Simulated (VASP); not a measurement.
Runs of VASP 6.6.1 on TiHgO3. The structure is that of space group Pm-3m (No. 221), or close to it. The cells are those of the table. 

| task | cell | gap on the mesh (eV) | pressure (GPa) |
| --- | --- | --- | --- |
| single point | a = 3.652 Å, 5 atoms | none | 41.8 |
| single point | a = 3.827 Å, 5 atoms | none | 1.0 |
| relaxation of cell and atoms | relaxed to 30 GPa from a = 3.921 Å, 5 atoms | none | 30.0 |
| relaxation of cell and atoms | relaxed to 10 GPa from a = 3.921 Å, 5 atoms | none | 10.0 |
| single point | a = 3.687 Å, 5 atoms | none | (a) |

Alike in all rows: level LDA; potentials or basis VASP PAW LDA potentials, release 64 (Ti_sv, Hg, O); no spin polarisation; k mesh 6 × 6 × 6; cutoff (eV) 600; smearing fermi-dirac 0.1 eV.

**Question.** Estimate the missing entries.

**Answer.** (a) 31.6.

Caveats: spin-orbit coupling is left out, which moves the levels of the heavy elements; semilocal functionals often make such compounds metallic where correlation or magnetic order opens a gap, which also shifts bond lengths; the cell stands under pressure (at least some runs); the cell is relaxed towards a set pressure, so the run minimises the enthalpy, not the energy (at least some runs).

A k mesh can miss the band edges, and the runs leave out spin-orbit coupling on Hg.

A gap of «none» marks levels without a gap at the run's occupations.

Wall-clock times with 5 atoms in the input: LDA single point (3 runs), 30 to 31 s each; LDA cell relaxation (2 runs), 1.7 to 4.2 min each. They ran on one MPI rank of Intel Xeon (Emerald Rapids) or Intel Xeon 8481C. Launch command: `mpirun -np 1 vasp_std > vasp.out`. The times give a sense of scale, and aren't a controlled comparison. The hosts were shared with other jobs.
